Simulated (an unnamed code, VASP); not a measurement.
Rh: VASP beside the unnamed code

File INCAR:

```
SYSTEM = Rh
PREC = Accurate
ENCUT = 520
EDIFF = 1E-6
ISMEAR = 0
SIGMA = 0.15
LREAL = .False.
LASPH = .True.
NELM = 80
ALGO = Fast
ISIF = 2
LWAVE = .False.
LCHARG = .False.
NBANDS = 38
```

The input KPOINTS:

```
Automatic mesh
0
Gamma
  18 18 6
  0 0 0
```

File POSCAR:

```
Rh
1.0
    2.6084971536      0.0000000000      0.0000000000
   -1.3042485768      2.4279367554      0.0000000000
    0.0000000000      0.0000000000      8.3488068906
Rh
4
Direct
    0.0000000000      0.0000000000      0.0000000000
    0.3333333333      0.6666666667      0.2500000000
    0.0000000000      0.0000000000      0.5000000000
    0.6666666667      0.3333333333      0.7500000000
```

Input for the unnamed code:

```yaml
crystal:
  lattice:
    - [2.6084971536, 0.0, 0.0]
    - [-1.3042485768, 2.4279367554, 0.0]
    - [0.0, 0.0, 8.3488068906]
  atoms:
    - { symbol: Rh, position: [0.0, 0.0, 0.0] }
    - { symbol: Rh, position: [0.3333333333, 0.6666666667, 0.25] }
    - { symbol: Rh, position: [0.0, 0.0, 0.5] }
    - { symbol: Rh, position: [0.6666666667, 0.3333333333, 0.75] }
basis:
  ecutwfc: 420
kpoints:
  mp_grid: { grid: [18, 18, 6] }
hamiltonian:
  xc: lda
  pseudopotentials: { kind: paw, paw: { folder: soft_1 } }
scf:
  occupations: { method: gaussian, width: 0.15 }
output:
  forces: true
  stress: true
  eigenvalues: true
```

Change from the starting cell: strain +e along x and -e along y -0.0367, strain +e along z and -e/2 along x and y -0.0367.

Alike in both runs: task single point; functional LDA; k mesh 18 × 18 × 6; occupations gaussian, width 0.15 eV; no spin polarisation.

|  | VASP | unnamed code |
| --- | --- | --- |
| version | VASP 6.6.1 | unnamed code |
| potentials or method | VASP PAW LDA potentials, release 64 (Rh_pv), cutoff 520 eV | scalar-relativistic, plane waves, PAW |
| valence electrons in the cell | 60 | 68 |

VASP gave:

```
gap on the k mesh at the Fermi level (eV)                     : none
pressure (GPa)                                                : 4.0
traceless stress, the component that is largest in VASP (GPa) : -17.87
rms of the force components (eV/Å)                            : 0.089
```

Question: What did the unnamed code give for the same quantities?

Answer: gap on the k mesh at the Fermi level (eV): none; pressure (GPa): 3.3; traceless stress, the component that is largest in VASP (GPa): -17.79; rms of the force components (eV/Å): 0.087.

LDA's correlation is that of Perdew and Zunger in VASP and of Perdew and Wang (1992) in the unnamed code. Atom by atom the forces differ by 0.002 eV/Å (rms over components). A gap of «none» marks a metal or a gap that the smearing closes. VASP's potentials hold 60 valence electrons a cell and the unnamed code's 68, so a difference there can come from the potentials and not from the codes.

How long it took:

- unnamed code: 31 s of wall time on 2 threads of an Arm Neoverse N1, started by `dft run input.yaml --threads 2 --pin off --max-ram 4096MiB --backend cpu --events-out ev --progress --plain --runs-dir out`.

Each run was timed once on a host shared with other jobs, which can slow it. A time includes anything else that the run computed. The unnamed code was a development build.
